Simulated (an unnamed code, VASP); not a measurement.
**NaH: VASP beside the unnamed code**

```xyz
2
Lattice="0.0000 2.3975 2.3975 2.3975 0.0000 2.3975 2.3975 2.3975 0.0000" Properties=species:S:1:pos:R:3 pbc="T T T"
Na    0.0000    0.0000    0.0000
H     2.3975    2.3975    2.3975
```

Alike in both runs: task single point; functional r2SCAN; k mesh 6 × 6 × 6; no spin polarisation.

|  | VASP | unnamed code |
| --- | --- | --- |
| version | VASP 6.6.1 | unnamed code |
| potentials or method | VASP PAW PBE potentials, release 64 (Na_pv, H) | plane waves |
| plane-wave cutoff (eV) | 550 | 500 |
| occupations | methfessel-paxton of order 1, width 0.2 eV | cold, width 0.2 eV |
| valence electrons in the cell | 8 | 10 |

```csv
,VASP,unnamed code,unnamed code less VASP
gap on the k mesh at the Fermi level (eV),4.46,4.44,-0.013
pressure (GPa),-0.3,0.0,+0.29
```

VASP's potentials were made for PBE, not for r2SCAN. VASP's potentials hold 8 valence electrons a cell and the unnamed code's 10, so a difference there can come from the potentials and not from the codes.

Run times:

- unnamed code: 2.4 s of wall time on 4 threads (processor not recorded), started by `dft run input.yaml --threads 4 --pin off --max-ram 3686MiB --backend cpu --events-out ev --progress --plain --runs-dir out`.

Each run was timed once on a shared host, so it is rough. A time includes anything else that the run computed. The unnamed code was a development build.
